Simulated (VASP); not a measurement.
# NbSb2Au in VASP: notebook

Runs on NbSb2Au. Level: PBEsol. Tasks: single point.

All numbers are computed with VASP 6.6.1; they aren't measurements. Logs are shortened: lines on timing, memory, paths and dates and some standing lists are left out, and cuts for length are marked.

### 1 The cell of the first run

The structure is monoclinic, space group Cc (No. 9). Conventional cell: a = 9.994 Å, b = 5.381 Å, c = 6.811 Å, α = 90.00°, β = 108.49°, γ = 90.00°. Within 3.7 Å of Nb (site symmetry 1) lie 6 Sb at 2.81 to 2.98 Å and 3 Au at 2.83 to 3.01 Å and 2 Nb at 3.66 Å. Sb (site symmetry 1) has 3 Au at 2.72 to 3.21 Å and 3 Nb at 2.82 to 2.98 Å and 4 Sb at 3.15 to 3.53 Å within 3.6 Å. Sb (site symmetry 1) has 3 Nb at 2.81 to 2.85 Å and 3 Au at 2.86 to 3.35 Å and 6 Sb at 3.15 to 3.66 Å within 3.7 Å. Au (site symmetry 1) has 6 Sb at 2.72 to 3.35 Å and 3 Nb at 2.83 to 3.01 Å and 2 Au at 3.50 Å within 3.6 Å.

### 2 Single point, PBEsol

File INCAR:

```
SYSTEM = NbSb2Au
ALGO = Normal
EDIFF = 1E-6
ENCUT = 500
GGA = PS
GGA_COMPAT = .FALSE.
ISIF = 2
ISMEAR = -1
LASPH = .TRUE.
LCHARG = .FALSE.
LREAL = .FALSE.
LWAVE = .FALSE.
NBANDS = 44
NELM = 120
PREC = Accurate
SIGMA = 0.03
```

File KPOINTS:

```
k-points
0
G
  4 4 4
  0 0 0
```

File POSCAR:

```
NbSb2Au
1.0
    4.9771630040     -2.6903375785      0.4446536508
    4.9771630040      2.6903375785      0.4446536508
   -2.7263158758      0.0000000000      6.2419066240
Nb Sb Au
2 4 2
Direct
    0.5948444857      0.3437223950      0.8208009924
    0.3437223950      0.5948444857      0.3208009924
    0.3743140870      0.1242920448      0.4149363117
    0.0835781230      0.8321659781      0.6783864042
    0.1242920448      0.3743140870     -0.0850636883
    0.8321659781      0.0835781230      0.1783864042
    0.6276005958      0.7770513006      0.7222283017
    0.7770513006      0.6276005958      0.2222283017
```

Potentials or basis: VASP PAW PBE potentials, release 64 (Nb_sv, Sb, Au).

Started as:

```sh
cat potpaw_PBE.64/Nb_sv/POTCAR potpaw_PBE.64/Sb/POTCAR potpaw_PBE.64/Au/POTCAR > POTCAR
mpirun -np 1 vasp_std > vasp.out
```

OUTCAR:

```text
SYSTEM = NbSb2Au
   EDIFF = 1E-6
   ENCUT = 500
   GGA = PS
   ISIF = 2
   ISMEAR = -1
   LASPH = .TRUE.
   LREAL = .FALSE.
   NELM = 120
   PREC = Accurate

 ion  position               nearest neighbor table
   1  0.595  0.344  0.821-   6 2.81   5 2.82   7 2.83   4 2.85   4 2.85   3 2.94   5 2.98   8 2.99
                             7 3.01
   2  0.344  0.595  0.321-   4 2.81   3 2.82   8 2.83   6 2.85   6 2.85   5 2.94   3 2.98   7 2.99
                             8 3.01
   3  0.374  0.124  0.415-   8 2.72   7 2.80   2 2.82   1 2.94   2 2.98   6 3.15   8 3.21   6 3.30
                             4 3.52   4 3.53   5 3.66   5 3.66
   4  0.084  0.832  0.678-   2 2.81   1 2.85   1 2.85   7 2.86   7 2.87   5 3.15   5 3.30   8 3.35
                             3 3.52   3 3.53   6 3.66   6 3.66
   5  0.124  0.374  0.915-   7 2.72   8 2.80   1 2.82   2 2.94   1 2.98   4 3.15   7 3.21   4 3.30
                             6 3.52   6 3.53   3 3.66   3 3.66
   6  0.832  0.084  0.178-   1 2.81   2 2.85   2 2.85   8 2.86   8 2.87   3 3.15   3 3.30   7 3.35
                             5 3.52   5 3.53   4 3.66   4 3.66
   7  0.628  0.777  0.722-   5 2.72   3 2.80   1 2.83   4 2.86   4 2.87   2 2.99   1 3.01   5 3.21
                             6 3.35   8 3.50   8 3.50
   8  0.777  0.628  0.222-   3 2.72   5 2.80   2 2.83   6 2.86   6 2.87   1 2.99   2 3.01   3 3.21
                             4 3.35   7 3.50   7 3.50

  LATTYP: Found a base centered monoclinic cell.
 ALAT       =     9.9939718706
 B/A-ratio  =     0.5383920654
 C/A-ratio  =     0.6815436979
 COS(beta)  =    -0.3171288086

  Lattice vectors:

 A1 = (   4.9771630040,  -2.6903375785,   0.4446536508)
 A2 = (   4.9771630040,   2.6903375785,   0.4446536508)
 A3 = (  -2.7263158758,   0.0000000000,   6.2419066240)

Analysis of symmetry for initial positions (statically):
=====================================================================
 Subroutine PRICEL returns:
 Original cell was already a primitive cell.

 Routine SETGRP: Setting up the symmetry group for a
 base centered monoclinic supercell.

 Subroutine GETGRP returns: Found  2 space group operations
 (whereof  1 operations were pure point group operations)
 out of a pool of  4 trial point group operations.

The static configuration has the point symmetry C_1 .
 The point group associated with its full space group is C_1h.

Analysis of symmetry for dynamics (positions and initial velocities):
=====================================================================
 Subroutine PRICEL returns:
 Original cell was already a primitive cell.

 Routine SETGRP: Setting up the symmetry group for a
 base centered monoclinic supercell.

 Subroutine GETGRP returns: Found  2 space group operations
 (whereof  1 operations were pure point group operations)
 out of a pool of  4 trial point group operations.

The dynamic configuration has the point symmetry C_1 .
 The point group associated with its full space group is C_1h.

 Subroutine INISYM returns: Found  2 space group operations
 (whereof  1 operations are pure point group operations),
 and found     1 'primitive' translations

----------------------------------------------------------------------------------------

                                     Primitive cell

  volume of cell :     173.6842

  direct lattice vectors                    reciprocal lattice vectors
     4.977163004 -2.690337578  0.444653651     0.096686045 -0.185850283  0.042230157
     4.977163004  2.690337578  0.444653651     0.096686045  0.185850283  0.042230157
    -2.726315876  0.000000000  6.241906624    -0.013775215  0.000000000  0.154190774

  length of vectors
     5.675190281  5.675190281  6.811328546     0.213709862  0.213709862  0.154804881

  position of ions in fractional coordinates (direct lattice)
     0.594844486  0.343722395  0.820800992
     0.343722395  0.594844486  0.320800992
     0.374314087  0.124292045  0.414936312
     0.083578123  0.832165978  0.678386404
     0.124292045  0.374314087  0.914936312
     0.832165978  0.083578123  0.178386404
     0.627600596  0.777051301  0.722228302
     0.777051301  0.627600596  0.222228302

  ion indices of the primitive-cell ions
   primitive index   ion index
                 1           1
                 2           2
                 3           3
                 4           4
                 5           5
                 6           6
                 7           7
                 8           8

----------------------------------------------------------------------------------------

 KPOINTS: k-points

Automatic generation of k-mesh.
 Grid dimensions read from file:
 generate k-points for:    4    4    4

 Generating k-lattice:

  Cartesian coordinates                     Fractional coordinates (reciprocal lattice)
     0.024171511 -0.046462571  0.010557539     0.250000000 -0.000000000  0.000000000
     0.024171511  0.046462571  0.010557539    -0.000000000  0.250000000  0.000000000
    -0.003443804  0.000000000  0.038547693     0.000000000  0.000000000  0.250000000

  Length of vectors
     0.053427466  0.053427466  0.038701220

  Shift w.r.t. Gamma in fractional coordinates (k-lattice)
     0.000000000  0.000000000  0.000000000

 Subroutine IBZKPT returns following result:
 ===========================================

 Found     24 irreducible k-points:

 Following reciprocal coordinates:
            Coordinates               Weight
  0.000000  0.000000  0.000000      1.000000
  0.250000  0.000000  0.000000      4.000000
  0.500000  0.000000  0.000000      2.000000
  0.250000  0.250000  0.000000      2.000000
  0.500000  0.250000 -0.000000      4.000000
 -0.250000  0.250000  0.000000      2.000000
[... 16 lines left out ...]
 -0.250000  0.250000  0.500000      2.000000
  0.500000  0.500000  0.500000      1.000000
   k-points           NKPTS =     24   k-points in BZ     NKDIM =     24   number of bands    NBANDS=     44
   number of dos      NEDOS =    301   number of ions     NIONS =      8
   total plane-waves  NPLWV =  88200
   dimension x,y,z NGX =    42 NGY =   42 NGZ =   50
   dimension x,y,z NGXF=    84 NGYF=   84 NGZF=  100
   ions per type =               2   4   2
   NGX,Y,Z   is equivalent  to a cutoff of  12.30, 12.30, 12.20 a.u.
   NGXF,Y,Z  is equivalent  to a cutoff of  24.61, 24.61, 24.41 a.u.
 SYSTEM =  NbSb2Au
   PREC   = accura    normal or accurate (medium, high low for compatibility)
   ISTART =      0    job   : 0-new  1-cont  2-samecut
   ICHARG =      2    charge: 1-file 2-atom 10-const
   ISPIN  =      1    spin polarized calculation?
   LNONCOLLINEAR =      F non collinear calculations
   LSORBIT =      F    spin-orbit coupling
   LASPH  =      T    aspherical Exc in radial PAW
   ENCUT  =  500.0 eV  36.75 Ry    6.06 a.u.  10.35 10.35 12.42*2*pi/ulx,y,z
   NELM   =    120;   NELMIN=  2; NELMDL= -5     # of ELM steps
   EDIFF  = 0.1E-05   stopping-criterion for ELM
   LREAL  =      F    real-space projection
   EDIFFG = 0.1E-04   stopping-criterion for IOM
   NSW    =      0    number of steps for IOM
   IBRION =     -1    ionic relax: 0-MD 1-quasi-New 2-CG
   NFREE  =      0    steps in history (QN), initial steepest desc. (CG)
   ISIF   =      2    stress and relaxation
   ISYM   =      2    0-nonsym 1-usesym 2-fastsym
   POTIM  = 0.5000    time-step for ionic-motion
   TEBEG  =    0.0;   TEEND  =   0.0 temperature during run
   PSTRESS=    0.0 pullay stress
   NELECT =      68.0000    total number of electrons
   NUPDOWN=      -1.0000    fix difference up-down
   EMIN   =  10.00;   EMAX   =-10.00  energy-range for DOS
   EFERMI =   0.00;   METHOD = LEGACY
   ISMEAR =    -1;   SIGMA  =   0.03  broadening in eV -4-tet -1-fermi 0-gaus
   EFERMI_NEDOS =   21; number of points for ismear=-14 and -15
   IALGO  =     38    algorithm
   IMIX   =      4    mixing-type and parameters
     AMIX     =   0.40;   BMIX     =  1.00
     AMIX_MAG =   1.60;   BMIX_MAG =  1.00
  volume/ion in A,a.u.               =      21.71       146.51
  Fermi-wavevector in a.u.,A,eV,Ry     =   1.197635  2.263201 19.515230  1.434329
  Thomas-Fermi vector in A             =   2.333545
   LORBIT       =      0    0 simple, 1 ext, 2 COOP (PROOUT), +10 PAW based schemes
   GGA     = PS    functional components
   LHFCALC =     F    Hartree Fock is set to
   AEXX    =    0.0000 exact exchange contribution
   IVDW    =     0    specifies the selected vdW correction
   LEPSILON=     F    determine dielectric tensor
   LRPA    =     F    only Hartree local field effects (RPA)
 non-spin polarized calculation
  energy-cutoff  :      500.00
  volume of cell :      173.68
 maximum number of plane-waves:      4429
 NGX is ok and might be reduce to    42
   NGX = 21   NGY = 21   NGZ = 25

 number of electron      68.0000003 magnetization

 Free energy of the ion-electron system (eV)
  ---------------------------------------------------
  ext. energy  EPLUGINS =         0.00000000
  ---------------------------------------------------
  free energy    TOTEN  =       -48.26658184 eV

  energy without entropy =      -48.24268122  energy(sigma->0) =      -48.25463153

 E-fermi :   9.5811     XC(G=0): -11.3314

 val. band max:        9.5810954287   @ k =   0.2500   0.0000   0.0000
 cond. band min:       9.5869220222   @ k =   0.5000   0.2500   0.2500
 fundamental gap:      0.0058265935
 Fermi energy:         9.5810974890

 k-point     1 :       0.0000    0.0000    0.0000
  band No.  band energies     occupation
      1     -45.4770      2.00000
      2     -45.4719      2.00000
      3     -21.6751      2.00000
      4     -21.6657      2.00000
      5     -21.6190      2.00000
      6     -21.5667      2.00000
[... 36 lines left out ...]
     43      12.7502      0.00000
     44      13.2845      0.00000

 k-point     2 :       0.2500    0.0000    0.0000
  band No.  band energies     occupation
      1     -45.4770      2.00000
      2     -45.4719      2.00000
      3     -21.6756      2.00000
      4     -21.6660      2.00000
      5     -21.6186      2.00000
      6     -21.5679      2.00000
[... 1026 lines left out ...]
 k-point    24 :       0.5000    0.5000    0.5000
  band No.  band energies     occupation
      1     -45.4744      2.00000
      2     -45.4744      2.00000
      3     -21.6726      2.00000
      4     -21.6726      2.00000
      5     -21.5880      2.00000
      6     -21.5880      2.00000
[... 36 lines left out ...]
     43      13.3405      0.00000
     44      13.3407      0.00000

------------------------ aborting loop because EDIFF is reached ----------------------------------------

  FORCE on cell =-STRESS in cart. coord.  units (eV):
  Direction    XX          YY          ZZ          XY          YZ          ZX
  --------------------------------------------------------------------------------------
  -------------------------------------------------------------------------------------
  Total       -0.2045125     -0.1906280     -0.1747252      0.0000000      0.0000000      0.0043838
  in kB       -1.8865579     -1.7584784     -1.6117803      0.0000000      0.0000000      0.0404393
  external PRESSURE =      -1.7522722 kB  Pullay stress =       0.0000000 kB

 VOLUME and BASIS-vectors are now :
 -----------------------------------------------------------------------------
  energy-cutoff  :      500.00
  volume of cell :      173.68
      direct lattice vectors                 reciprocal lattice vectors
     4.977163004 -2.690337578  0.444653651     0.096686045 -0.185850283  0.042230157
     4.977163004  2.690337578  0.444653651     0.096686045  0.185850283  0.042230157
    -2.726315876  0.000000000  6.241906624    -0.013775215  0.000000000  0.154190774

 POSITION                                       TOTAL-FORCE (eV/Angst)
 -----------------------------------------------------------------------------------
      2.43364     -0.67560      5.54070         0.008642      0.002019      0.001382
      3.79680      0.67560      2.41975         0.008642     -0.002019      0.001382
      1.35040     -0.67264      2.81170         0.001917      0.000153     -0.000168
      2.70831      2.01395      4.64161        -0.006303     -0.006908     -0.003122
     -0.01276      0.67264      5.93265         0.001917     -0.000153     -0.000168
      4.07147     -2.01395      1.52066        -0.006303      0.006908     -0.003122
      5.02216      0.40207      5.13267        -0.004257      0.005134      0.001908
      6.38532     -0.40207      2.01171        -0.004257     -0.005134      0.001908
 -----------------------------------------------------------------------------------
    total drift:                                0.000628      0.000000      0.001010

  FREE ENERGIE OF THE ION-ELECTRON SYSTEM (eV)
  ---------------------------------------------------
  free  energy   TOTEN  =       -48.2665818420 eV

  energy  without entropy=      -48.2426812201  energy(sigma->0) =      -48.25463153
```

It took 6.5 min on 1 thread of Intel Xeon 8259CL, shared host; peak memory 0.38 GiB.

What came out:

- Free energy: -48.2666 eV
- Pressure: -0.2 GPa
- Largest force: 0.010 eV/Å
- Band gap on the k mesh: zero (band 34 reaches 9.67 eV, above the bottom of band 35 at 9.29 eV)

Forces in eV/Å, atoms in the order of the input:
```
Nb   0.009  0.002  0.001
Nb   0.009 -0.002  0.001
Sb   0.002  0.000  0.000
Sb  -0.006 -0.007 -0.003
Sb   0.002  0.000  0.000
Sb  -0.006  0.007 -0.003
Au  -0.004  0.005  0.002
Au  -0.004 -0.005  0.002
```

Caveat: the PAW data sets were made with another functional, which shifts forces and pressure a little; spin-orbit coupling is left out, which moves the levels of the heavy elements.

### 3 Single point, PBEsol

File INCAR:

```
PREC = Accurate
ENCUT = 500
EDIFF = 1E-6
ISMEAR = -1
SIGMA = 0.05
LREAL = F
LASPH = T
NELM = 120
ALGO = Normal
ISIF = 2
LWAVE = F
LCHARG = F
GGA = PS
NBANDS = 44
GGA_COMPAT = F
```

File KPOINTS:

```
regular mesh
0
Gamma
  4 4 4
```

File POSCAR:

```
NbSb2Au
1.0
    4.9770999951     -2.6902482257      0.4441767414
    4.9771183159      2.6903174791      0.4443977819
   -2.7265573636      0.0002337416      6.2399317185
Nb Sb Au
2 4 2
Direct
    0.5904518291      0.3458598100      0.8227854626
    0.3391687756      0.5971055178      0.3228715285
    0.3690498955      0.1264208838      0.4163317978
    0.0789361626      0.8337358749      0.6805604907
    0.1197488344      0.3757547539     -0.0836448772
    0.8270179321      0.0855121343      0.1804777048
    0.6223848589      0.7800302947      0.7245329777
    0.7732757394      0.6289872884      0.2245560840
```

Potentials or basis: VASP PAW PBE potentials, release 64 (Nb_sv, Sb, Au).

Started as:

```sh
cat potpaw_PBE.64/Nb_sv/POTCAR potpaw_PBE.64/Sb/POTCAR potpaw_PBE.64/Au/POTCAR > POTCAR
mpirun -np 1 vasp_std > vasp.out
```

It took 9.4 min on 1 thread of Intel Xeon 8259CL, shared host; peak memory 0.42 GiB.

Results (log left out):

- Free energy: -48.2852 eV
- Pressure: -0.2 GPa
- Largest force: 0.009 eV/Å
- Band gap on the k mesh: zero (band 34 reaches 9.68 eV, above the bottom of band 35 at 9.30 eV)

Forces on the atoms (eV/Å):
```
Nb  -0.005  0.007  0.002
Nb  -0.004 -0.007 -0.001
Sb   0.004 -0.001  0.000
Sb   0.003  0.001 -0.008
Sb   0.006  0.001  0.001
Sb   0.003  0.000 -0.005
Au  -0.004  0.003  0.005
Au  -0.003 -0.004  0.005
```

Levels at points of the mesh, in eV from the Fermi level:
| k point | band 31 | band 32 | band 33 | band 34 | band 35 | band 36 | band 37 | band 38 |
| --- | --- | --- | --- | --- | --- | --- | --- | --- |
| (0.00, 0.00, 0.00) | -1.59 | -1.35 | -0.92 | -0.52 | -0.21 | 0.30 | 0.90 | 1.37 |
| (0.50, 0.00, 0.00) | -1.27 | -0.79 | -0.56 | 0.08 | 0.49 | 0.84 | 1.03 | 1.45 |
| (0.00, 0.50, 0.00) | -1.27 | -0.79 | -0.56 | 0.08 | 0.49 | 0.84 | 1.03 | 1.45 |
| (0.50, 0.50, 0.00) | -1.08 | -0.78 | -0.06 | 0.08 | 0.55 | 0.55 | 1.00 | 1.16 |
| (0.00, 0.00, 0.50) | -1.73 | -1.73 | -1.04 | -1.04 | -0.14 | -0.14 | 1.55 | 1.55 |
| (0.50, 0.00, 0.50) | -1.62 | -0.99 | -0.36 | -0.16 | 0.39 | 0.81 | 1.33 | 1.59 |
| (0.00, 0.50, 0.50) | -1.62 | -0.99 | -0.36 | -0.16 | 0.39 | 0.81 | 1.33 | 1.59 |
| (0.50, 0.50, 0.50) | -1.03 | -1.03 | 0.02 | 0.02 | 0.70 | 0.70 | 1.27 | 1.27 |

Caveat: the PAW data sets were made with another functional, which shifts forces and pressure a little; spin-orbit coupling is left out, which moves the levels of the heavy elements.
